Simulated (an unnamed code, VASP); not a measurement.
**Two plane-wave programs on LiNbO3**

```
Li Nb O
1.0
     2.56890    1.48316    4.49957
    -2.56890    1.48316    4.49957
     0.00000   -2.96631    4.49957
Li Nb O
2 2 6
Direct
  0.75000 0.75000 0.75000
  0.25000 0.25000 0.25000
  0.50000 0.50000 0.50000
  0.00000 0.00000 0.00000
  0.62152 0.87848 0.25000
  0.25000 0.62152 0.87848
  0.87848 0.25000 0.62152
  0.75000 0.37848 0.12152
  0.37848 0.12152 0.75000
  0.12152 0.75000 0.37848
```

Alike in both runs: functional PBE; k mesh 7 × 7 × 7; occupations fermi-dirac, width 0.02 eV; no spin polarisation.

The unnamed code relaxed the structure, and its values are those at the end. VASP's run is a single point on that final structure, the one shown.

|  | VASP | unnamed code |
| --- | --- | --- |
| version | VASP 6.6.1 | unnamed code |
| potentials or method | VASP PAW PBE potentials, release 64 (Li_sv, Nb_sv, O) | plane-wave PAW, scalar-relativistic |
| plane-wave cutoff (eV) | 520 | 420 |
| valence electrons in the cell | 68 | 68 |

```tsv
	VASP	unnamed code	unnamed code less VASP
gap on the k mesh at the Fermi level (eV)	2.65	2.66	+0.013
rms of the force components (eV/Å)	0.013	0.001	-0.0129
```

The unnamed code's warnings: stress scf threshold loose.

Noted on VASP's run: the cutoff is under 1.25 times that of the potentials, so the pressure is a little rough.

How long it took:

- unnamed code: 8.9 s of wall time on 4 threads of an Arm Neoverse V1, started by `dft run input.yaml --threads 4 --pin off --max-ram 8192MiB --backend cpu --events-out ev --progress --plain --runs-dir out`.

Each run was timed once on a host shared with other jobs, which can slow it. The unnamed code's time covers its whole relaxation, of 3 steps. The unnamed code was a development build.
